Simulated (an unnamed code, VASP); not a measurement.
**MgO2 in VASP and in the unnamed code**

File INCAR:

```
  PREC = Accurate
  ENCUT = 840
  EDIFF = 1E-6
  ISMEAR = 0
  SIGMA = 0.05
  LREAL = False
  LASPH = True
  NELM = 120
  ALGO = Normal
  ISIF = 2
  LWAVE = False
  LCHARG = False
  GGA = PS
  NBANDS = 18
  GGA_COMPAT = False
```

KPOINTS

```
Automatic mesh
0
Gamma
  12 12 12
```

The input POSCAR:

```
MgO2
1.0
    1.6115403805      0.9304232725      3.4573706250
   -1.6115403805      0.9304232725      3.4573706250
    0.0000000000     -1.8608465450      3.4573706250
Mg O
1 2
Direct
    0.0000000000      0.0000000000      0.0000000000
    0.4291433728      0.4291433728      0.4291433728
    0.5708566272      0.5708566272      0.5708566272
```

Input for the unnamed code:

```yaml
crystal:
  lattice:
    - [1.6115403805, 0.9304232725, 3.457370625]
    - [-1.6115403805, 0.9304232725, 3.457370625]
    - [0.0, -1.860846545, 3.457370625]
  atoms:
    - { symbol: Mg, position: [0.0, 0.0, 0.0] }
    - { symbol: O, position: [0.4291433728, 0.4291433728, 0.4291433728] }
    - { symbol: O, position: [0.5708566272, 0.5708566272, 0.5708566272] }
basis:
  ecutwfc: 420
kpoints:
  mp_grid: { grid: [12, 12, 12] }
hamiltonian:
  xc: pbesol
scf:
  occupations: { method: gaussian, width: 0.05 }
output:
  forces: true
  stress: true
  eigenvalues: true
```

Change from the starting cell: strain +0.0175 x Voigt [1, 1, 0, 0, 0, 0], atoms carried along.

Alike in both runs: task single point; functional PBEsol; k mesh 12 × 12 × 12; occupations gaussian, width 0.05 eV; no spin polarisation.

```csv
,VASP,unnamed code
version,VASP 6.6.1,unnamed code
potentials or method,"VASP PAW PBE potentials, release 64 (Mg_sv, O)","scalar-relativistic, plane waves, PAW"
plane-wave cutoff (eV),840,420
valence electrons in the cell,22,22
```

VASP gave:

```
gap on the k mesh at the Fermi level (eV)                     : 2.49
least direct gap on the mesh (eV)                             : 2.49
pressure (GPa)                                                : -3.2
traceless stress, the component that is largest in VASP (GPa) : 3.54
rms of the force components (eV/Å)                            : 0.170
```

Task: Which values does the unnamed code return?

Result: gap on the k mesh at the Fermi level (eV): 2.52; least direct gap on the mesh (eV): 2.52; pressure (GPa): -3.6; traceless stress, the component that is largest in VASP (GPa): 2.73; rms of the force components (eV/Å): 0.104.

VASP's potentials were made for PBE, not for PBEsol. Atom by atom the forces differ by 0.066 eV/Å (rms over components).

Run times:

- unnamed code: 2.9 s of wall time on 1 thread of an Intel Xeon Platinum 8488C (Sapphire Rapids), started by `dft run input.yaml --threads 1 --pin off --max-ram 2560MiB --backend cpu --events-out ev --progress --plain --runs-dir out`.

Each time is that of a single run on a host shared with other jobs, which can slow it. A run may also have computed things that aren't shown. The unnamed code was a development build. These times show the scale of the cost.
